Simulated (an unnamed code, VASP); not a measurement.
## Two plane-wave programs on InPd

```
In Pd
1.0
     3.27188    0.01636    0.00000
     0.01636    3.27188    0.00000
     0.00000    0.00000    3.27188
In Pd
1 1
Direct
  0.00000 0.00000 0.00000
  0.50000 0.50000 0.50000
```

Alike in both runs: task single point; functional PBE; k mesh 7 × 7 × 7; occupations fermi-dirac, width 0.05 eV; no spin polarisation.

|  | VASP | unnamed code |
| --- | --- | --- |
| version | VASP 6.6.1 | unnamed code |
| potentials or method | VASP PAW PBE potentials, release 64 (In_d, Pd) | unnamed-code PAW |
| plane-wave cutoff (eV) | 500 | 420 |
| valence electrons in the cell | 23 | 31 |

|  | VASP | unnamed code | unnamed code less VASP |
| --- | --- | --- | --- |
| gap on the k mesh at the Fermi level (eV) | none | none | - |
| pressure (GPa) | 4.0 | 3.9 | -0.06 |
| traceless stress, the component that is largest in VASP (GPa) | -0.41 | -0.41 | +0.008 |

A gap of «none» marks a metal or a gap that the smearing closes. VASP's potentials hold 23 valence electrons a cell and the unnamed code's 31, so a difference there can come from the potentials and not from the codes.

Run times:

|  | VASP | unnamed code |
| --- | --- | --- |
| wall time | not given | 1 s |
| run on | 1 core | 2 threads |
| processor | Intel Xeon 8259CL | Arm Neoverse V2 |
| launch command | `mpirun -np 1 vasp_std > vasp.out` | `dft run input.yaml --threads 2 --pin off --max-ram 5632MiB --backend cpu --events-out ev --progress --plain --runs-dir out` |

Each run was timed once on a shared host, so it is rough. A time includes anything else that the run computed. The unnamed code was a development build.
